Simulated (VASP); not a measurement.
# SnTe (F-43m) in VASP: further runs

SnTe is run at these levels: PBEsol, BLYP, LDA; tasks: single point.

Program: VASP 6.6.1. These are calculated values, not measurements. Logs are shortened: lines on timing, memory, paths and dates and some standing lists are left out, and cuts for length are marked.

## 1. The cell of the first run

It takes space group F-43m (No. 216, cubic). Conventional cell: a = 7.222 Å, b = 7.222 Å, c = 7.222 Å, α = 90.00°, β = 90.00°, γ = 90.00°. Sn (site symmetry -43m) has 4 Te at 3.13 Å within 4.1 Å. Within 4.1 Å of Te (site symmetry -43m) lie 4 Sn at 3.13 Å.

## 2. Single point, PBEsol

Contents of INCAR:

```
SYSTEM = SnTe
  PREC = Accurate
  ENCUT = 500
  EDIFF = 1E-6
  ISMEAR = -1
  SIGMA = 0.05
  LREAL = .FALSE.
  LASPH = .TRUE.
  NELM = 120
  ALGO = Normal
  ISIF = 2
  LWAVE = .FALSE.
  LCHARG = .TRUE.
  GGA = PS
  LELF = .TRUE.
  LVHAR = .TRUE.
  ISYM = -1
  NBANDS = 17
  GGA_COMPAT = .FALSE.
```

Contents of KPOINTS:

```
explicit points
63
Reciprocal
  0.10000000   0.10000000   0.10000000 2
  0.10000000   0.10000000   0.30000000 2
  0.10000000   0.10000000   0.50000000 2
  0.10000000   0.10000000   0.70000000 2
  0.10000000   0.10000000   0.90000000 2
  0.10000000   0.30000000   0.10000000 2
  0.10000000   0.30000000   0.30000000 2
  0.10000000   0.30000000   0.50000000 2
  0.10000000   0.30000000   0.70000000 2
  0.10000000   0.30000000   0.90000000 2
  0.10000000   0.50000000   0.10000000 2
  0.10000000   0.50000000   0.30000000 2
  0.10000000   0.50000000   0.50000000 2
  0.10000000   0.50000000   0.70000000 2
  0.10000000   0.50000000   0.90000000 2
  0.10000000   0.70000000   0.10000000 2
  0.10000000   0.70000000   0.30000000 2
  0.10000000   0.70000000   0.50000000 2
  0.10000000   0.70000000   0.70000000 2
  0.10000000   0.70000000   0.90000000 2
  0.10000000   0.90000000   0.10000000 2
  0.10000000   0.90000000   0.30000000 2
  0.10000000   0.90000000   0.50000000 2
  0.10000000   0.90000000   0.70000000 2
  0.10000000   0.90000000   0.90000000 2
  0.30000000   0.10000000   0.10000000 2
  0.30000000   0.10000000   0.30000000 2
  0.30000000   0.10000000   0.50000000 2
  0.30000000   0.10000000   0.70000000 2
  0.30000000   0.10000000   0.90000000 2
  0.30000000   0.30000000   0.10000000 2
  0.30000000   0.30000000   0.30000000 2
  0.30000000   0.30000000   0.50000000 2
  0.30000000   0.30000000   0.70000000 2
  0.30000000   0.30000000   0.90000000 2
  0.30000000   0.50000000   0.10000000 2
  0.30000000   0.50000000   0.30000000 2
  0.30000000   0.50000000   0.50000000 2
  0.30000000   0.50000000   0.70000000 2
  0.30000000   0.50000000   0.90000000 2
  0.30000000   0.70000000   0.10000000 2
  0.30000000   0.70000000   0.30000000 2
  0.30000000   0.70000000   0.50000000 2
  0.30000000   0.70000000   0.70000000 2
  0.30000000   0.70000000   0.90000000 2
  0.30000000   0.90000000   0.10000000 2
  0.30000000   0.90000000   0.30000000 2
  0.30000000   0.90000000   0.50000000 2
  0.30000000   0.90000000   0.70000000 2
  0.30000000   0.90000000   0.90000000 2
  0.50000000   0.10000000   0.10000000 2
  0.50000000   0.10000000   0.30000000 2
  0.50000000   0.10000000   0.50000000 2
  0.50000000   0.10000000   0.70000000 2
  0.50000000   0.10000000   0.90000000 2
  0.50000000   0.30000000   0.10000000 2
  0.50000000   0.30000000   0.30000000 2
  0.50000000   0.30000000   0.50000000 2
  0.50000000   0.30000000   0.70000000 2
  0.50000000   0.30000000   0.90000000 2
  0.50000000   0.50000000   0.10000000 2
  0.50000000   0.50000000   0.30000000 2
  0.50000000   0.50000000   0.50000000 1
```

Contents of POSCAR:

```
SnTe
1.0
    0.0000000000      3.6111460000      3.6111460000
    3.6111460000      0.0000000000      3.6111460000
    3.6111460000      3.6111460000      0.0000000000
Sn Te
1 1
Direct
    0.0000000000      0.0000000000      0.0000000000
    0.7500000000      0.7500000000      0.7500000000
```

Potentials or basis: VASP PAW PBE potentials, release 64 (Sn_d, Te).

Launch:

```bash
$ cat potpaw_PBE.64/Sn_d/POTCAR potpaw_PBE.64/Te/POTCAR > POTCAR
$ mpirun -np 1 vasp_std > vasp.out
```

OUTCAR:

```text
SYSTEM = SnTe
   PREC = Accurate
   ENCUT = 500
   EDIFF = 1E-6
   ISMEAR = -1
   LREAL = .FALSE.
   LASPH = .TRUE.
   NELM = 120
   ISIF = 2
   GGA = PS
   ISYM = -1

 ion  position               nearest neighbor table
   1  0.000  0.000  0.000-   2 3.13   2 3.13   2 3.13   2 3.13
   2  0.750  0.750  0.750-   1 3.13   1 3.13   1 3.13   1 3.13

IMPORTANT INFORMATION: All symmetrisations will be switched off!
NOSYMM: (Re-)initialisation of all symmetry stuff for point group C_1.

----------------------------------------------------------------------------------------

                                     Primitive cell

  volume of cell :      94.1814

  direct lattice vectors                    reciprocal lattice vectors
     0.000000000  3.611146000  3.611146000    -0.138460201  0.138460201  0.138460201
     3.611146000  0.000000000  3.611146000     0.138460201 -0.138460201  0.138460201
     3.611146000  3.611146000  0.000000000     0.138460201  0.138460201 -0.138460201

  length of vectors
     5.106931649  5.106931649  5.106931649     0.239820102  0.239820102  0.239820102

  position of ions in fractional coordinates (direct lattice)
     0.000000000  0.000000000  0.000000000
     0.750000000  0.750000000  0.750000000

  ion indices of the primitive-cell ions
   primitive index   ion index
                 1           1
                 2           2

----------------------------------------------------------------------------------------

 KPOINTS: explicit points

Read explicit list of k-points.

 Found     63 k-points:

 Following reciprocal coordinates:
            Coordinates               Weight
  0.100000  0.100000  0.100000      0.016000
  0.100000  0.100000  0.300000      0.016000
  0.100000  0.100000  0.500000      0.016000
  0.100000  0.100000  0.700000      0.016000
  0.100000  0.100000  0.900000      0.016000
  0.100000  0.300000  0.100000      0.016000
[... 16 lines left out ...]
  0.100000  0.900000  0.500000      0.016000
  0.100000  0.900000  0.700000      0.016000
 [... further k-points ...]
   k-points           NKPTS =     63   k-points in BZ     NKDIM =     63   number of bands    NBANDS=     17
   number of dos      NEDOS =    301   number of ions     NIONS =      2
   total plane-waves  NPLWV =  64000
   dimension x,y,z NGX =    40 NGY =   40 NGZ =   40
   dimension x,y,z NGXF=    80 NGYF=   80 NGZF=   80
   ions per type =               1   1
   NGX,Y,Z   is equivalent  to a cutoff of  13.02, 13.02, 13.02 a.u.
   NGXF,Y,Z  is equivalent  to a cutoff of  26.04, 26.04, 26.04 a.u.
 SYSTEM =  SnTe
   PREC   = accura    normal or accurate (medium, high low for compatibility)
   ISTART =      0    job   : 0-new  1-cont  2-samecut
   ICHARG =      2    charge: 1-file 2-atom 10-const
   ISPIN  =      1    spin polarized calculation?
   LNONCOLLINEAR =      F non collinear calculations
   LSORBIT =      F    spin-orbit coupling
   LASPH  =      T    aspherical Exc in radial PAW
   ENCUT  =  500.0 eV  36.75 Ry    6.06 a.u.   9.31  9.31  9.31*2*pi/ulx,y,z
   NELM   =    120;   NELMIN=  2; NELMDL= -5     # of ELM steps
   EDIFF  = 0.1E-05   stopping-criterion for ELM
   LREAL  =      F    real-space projection
   EDIFFG = 0.1E-04   stopping-criterion for IOM
   NSW    =      0    number of steps for IOM
   IBRION =     -1    ionic relax: 0-MD 1-quasi-New 2-CG
   NFREE  =      0    steps in history (QN), initial steepest desc. (CG)
   ISIF   =      2    stress and relaxation
   ISYM   =     -1    0-nonsym 1-usesym 2-fastsym
   POTIM  = 0.5000    time-step for ionic-motion
   TEBEG  =    0.0;   TEEND  =   0.0 temperature during run
   PSTRESS=    0.0 pullay stress
   NELECT =      20.0000    total number of electrons
   NUPDOWN=      -1.0000    fix difference up-down
   EMIN   =  10.00;   EMAX   =-10.00  energy-range for DOS
   EFERMI =   0.00;   METHOD = LEGACY
   ISMEAR =    -1;   SIGMA  =   0.05  broadening in eV -4-tet -1-fermi 0-gaus
   EFERMI_NEDOS =   21; number of points for ismear=-14 and -15
   IALGO  =     38    algorithm
   IMIX   =      4    mixing-type and parameters
     AMIX     =   0.40;   BMIX     =  1.00
     AMIX_MAG =   1.60;   BMIX_MAG =  1.00
  volume/ion in A,a.u.               =      47.09       317.78
  Fermi-wavevector in a.u.,A,eV,Ry     =   0.976704  1.845704 12.979296  0.953951
  Thomas-Fermi vector in A             =   2.107344
   LORBIT       =      0    0 simple, 1 ext, 2 COOP (PROOUT), +10 PAW based schemes
   GGA     = PS    functional components
   LHFCALC =     F    Hartree Fock is set to
   AEXX    =    0.0000 exact exchange contribution
   IVDW    =     0    specifies the selected vdW correction
   LEPSILON=     F    determine dielectric tensor
   LRPA    =     F    only Hartree local field effects (RPA)
 non-spin polarized calculation
  energy-cutoff  :      500.00
  volume of cell :       94.18
 maximum number of plane-waves:      2399
 NGX is ok and might be reduce to    40

 number of electron      19.9999999 magnetization

 Free energy of the ion-electron system (eV)
  ---------------------------------------------------
  ext. energy  EPLUGINS =         0.00000000
  ---------------------------------------------------
  free energy    TOTEN  =        -7.60313500 eV

  energy without entropy =       -7.60192115  energy(sigma->0) =       -7.60252807

 E-fermi :   3.0907     XC(G=0):  -7.6281

 val. band max:        2.9062736869   @ k =   0.3000   0.5000   0.7000
 cond. band min:       3.2849910139   @ k =   0.5000   0.5000   0.1000
 fundamental gap:      0.3787173270
 Fermi energy:         3.0906584551

 k-point     1 :       0.1000    0.1000    0.1000
  band No.  band energies     occupation
      1     -18.6595      2.00000
      2     -18.6595      2.00000
      3     -18.6594      2.00000
      4     -18.6502      2.00000
      5     -18.6502      2.00000
      6      -8.4651      2.00000
[... 9 lines left out ...]
     16       9.1569      0.00000
     17      10.3028      0.00000
[... 441 lines left out ...]
 k-point    24 :       0.1000    0.9000    0.7000
  band No.  band energies     occupation
      1     -18.6609      2.00000
      2     -18.6583      2.00000
      3     -18.6580      2.00000
      4     -18.6504      2.00000
      5     -18.6499      2.00000
      6      -8.0931      2.00000
[... 9 lines left out ...]
     16       9.6638      0.00000
     17      10.9745      0.00000

 [... further k-points ...]

------------------------ aborting loop because EDIFF is reached ----------------------------------------

  FORCE on cell =-STRESS in cart. coord.  units (eV):
  Direction    XX          YY          ZZ          XY          YZ          ZX
  --------------------------------------------------------------------------------------
  -------------------------------------------------------------------------------------
  Total       -0.8222334     -0.8222336     -0.8222402      0.0147486      0.0147745      0.0147674
  in kB      -13.9875142    -13.9875182    -13.9876304      0.2508968      0.2513384      0.2512180
  external PRESSURE =     -13.9875543 kB  Pullay stress =       0.0000000 kB

 VOLUME and BASIS-vectors are now :
 -----------------------------------------------------------------------------
  energy-cutoff  :      500.00
  volume of cell :       94.18
      direct lattice vectors                 reciprocal lattice vectors
     0.000000000  3.611146000  3.611146000    -0.138460201  0.138460201  0.138460201
     3.611146000  0.000000000  3.611146000     0.138460201 -0.138460201  0.138460201
     3.611146000  3.611146000  0.000000000     0.138460201  0.138460201 -0.138460201

 POSITION                                       TOTAL-FORCE (eV/Angst)
 -----------------------------------------------------------------------------------
      0.00000      0.00000      0.00000        -0.007562     -0.007562     -0.007562
      5.41672      5.41672      5.41672         0.007562      0.007562      0.007562
 -----------------------------------------------------------------------------------
    total drift:                                0.000013      0.000011      0.000009

  FREE ENERGIE OF THE ION-ELECTRON SYSTEM (eV)
  ---------------------------------------------------
  free  energy   TOTEN  =        -7.6031349961 eV

  energy  without entropy=       -7.6019211451  energy(sigma->0) =       -7.60252807
```

Run time: 2.7 min. Hardware: 1 thread of Intel Xeon 8259CL, shared host; peak memory 0.26 GiB.

What came out:

```yaml
Free_energy: -7.6031 eV
Pressure: -1.4 GPa
Band_gap_on_the_k_mesh: 0.38 eV (least direct gap 0.85 eV)
```

Levels at points of the mesh, in eV from the valence-band top:
| k point | band 7 | band 8 | band 9 | band 10 | band 11 | band 12 | band 13 | band 14 |
| --- | --- | --- | --- | --- | --- | --- | --- | --- |
| (0.50, 0.50, 0.50) | -6.89 | -2.33 | -2.33 | -1.94 | 1.92 | 1.92 | 3.51 | 5.68 |

Caveat: semilocal functionals underestimate gaps, and a narrow one can read as zero; the PAW data sets were made with another functional, which shifts forces and pressure a little; spin-orbit coupling is left out, which moves the levels of the heavy elements; a shifted mesh leaves out Γ, where band edges can lie. A k mesh can miss the band edges.

## 3. Single point, BLYP

Contents of INCAR:

```
SYSTEM = SnTe
AGGAC    = 1.0          
AGGAX    = 1.0          
ALDAC    = 0.0          
ALDAX    = 1.0          
ALGO     = Normal         ! electronic algorithm
EDIFF    = 1E-6           ! SCF threshold, eV
ENCUT    = 500            ! plane-wave cutoff, eV
GGA      = B5             ! functional
GGA_COMPAT= .False.      
ISIF     = 2              ! what is computed and relaxed
ISMEAR   = -1             ! smearing method
ISYM     = -1           
LASPH    = .True.         ! aspherical terms in the spheres
LCHARG   = .True.         ! write CHGCAR
LELF     = .True.         ! ELF
LREAL    = .False.        ! projectors in reciprocal space
LVHAR    = .True.       
LWAVE    = .False.        ! write WAVECAR
NBANDS   = 17             ! bands
NELM     = 120            ! most SCF steps
PREC     = Accurate       ! precision mode
SIGMA    = 0.05           ! smearing width, eV
```

KPOINTS is that of step 2.

POSCAR is that of step 2.

Potentials or basis: VASP PAW PBE potentials, release 64 (Sn_d, Te).

Launch:

```bash
$ cat potpaw_PBE.64/Sn_d/POTCAR potpaw_PBE.64/Te/POTCAR > POTCAR
$ mpirun -np 1 vasp_std > vasp.out
```

Wall time 2.9 min (1 thread of Intel Xeon 8259CL, shared host); peak memory 0.26 GiB.

Results (log left out):

```yaml
Free_energy: -6.1052 eV
Pressure: 1.6 GPa
Band_gap_on_the_k_mesh: 0.47 eV (least direct gap 0.90 eV)
```

Levels at points of the mesh, in eV from the valence-band top:
```csv
k point,band 7,band 8,band 9,band 10,band 11,band 12,band 13,band 14
"(0.50, 0.50, 0.50)",-6.90,-2.28,-2.28,-1.89,1.95,1.95,3.51,5.97
```

Caveat: semilocal functionals underestimate gaps, and a narrow one can read as zero; the PAW data sets were made with another functional, which shifts forces and pressure a little; spin-orbit coupling is left out, which moves the levels of the heavy elements; a shifted mesh leaves out Γ, where band edges can lie.

## 4. Single point, LDA

Contents of INCAR:

```
ALGO = Normal
EDIFF = 1E-6
ENCUT = 500
GGA = CA
GGA_COMPAT = F
ISIF = 2
ISMEAR = -1
ISYM = -1
LASPH = T
LCHARG = T
LELF = T
LREAL = F
LVHAR = T
LWAVE = F
NBANDS = 17
NELM = 120
PREC = Accurate
SIGMA = 0.05
```

KPOINTS is that of step 3.

POSCAR is that of step 3.

Potentials or basis: VASP PAW LDA potentials, release 64 (Sn_d, Te).

Launch:

```bash
$ cat potpaw_LDA.64/Sn_d/POTCAR potpaw_LDA.64/Te/POTCAR > POTCAR
$ mpirun -np 1 vasp_std > vasp.out
```

It took 2.7 min on 1 thread of Intel Xeon 8259CL, shared host; peak memory 0.23 GiB.

The run converged. Its results:

| Quantity | Value |
| --- | --- |
| Free energy | -7.9959 eV |
| Pressure | -2.2 GPa |
| Band gap on the k mesh | 0.35 eV (least direct gap 0.81 eV) |

Levels at points of the mesh, in eV from the valence-band top:
```tsv
k point	band 8	band 9	band 10	band 11	band 12	band 13
(0.50, 0.50, 0.50)	-2.30	-2.30	-1.95	1.92	1.92	3.46
```

Caveat: semilocal functionals underestimate gaps, and a narrow one can read as zero; spin-orbit coupling is left out, which moves the levels of the heavy elements; a shifted mesh leaves out Γ, where band edges can lie. A k mesh can miss the band edges.

## 5. Summary

```tsv
level	potentials or basis	gap on the mesh (eV)	pressure (GPa)
PBEsol	VASP PAW PBE potentials, release 64 (Sn_d, Te)	0.38	-1.4
BLYP	VASP PAW PBE potentials, release 64 (Sn_d, Te)	0.47	1.6
LDA	VASP PAW LDA potentials, release 64 (Sn_d, Te)	0.35	-2.2
```

Alike in all rows: task single point; no spin polarisation; cell as given; k mesh 5 × 5 × 5, shifted; cutoff (eV) 500; smearing fermi-dirac 0.05 eV.

Caveats: semilocal functionals underestimate gaps, and a narrow one can read as zero; spin-orbit coupling is left out, which moves the levels of the heavy elements; a shifted mesh leaves out Γ, where band edges can lie; the PAW data sets were made with another functional, which shifts forces and pressure a little (at least some runs).

Absolute energies hang on the potentials; compare differences alone.
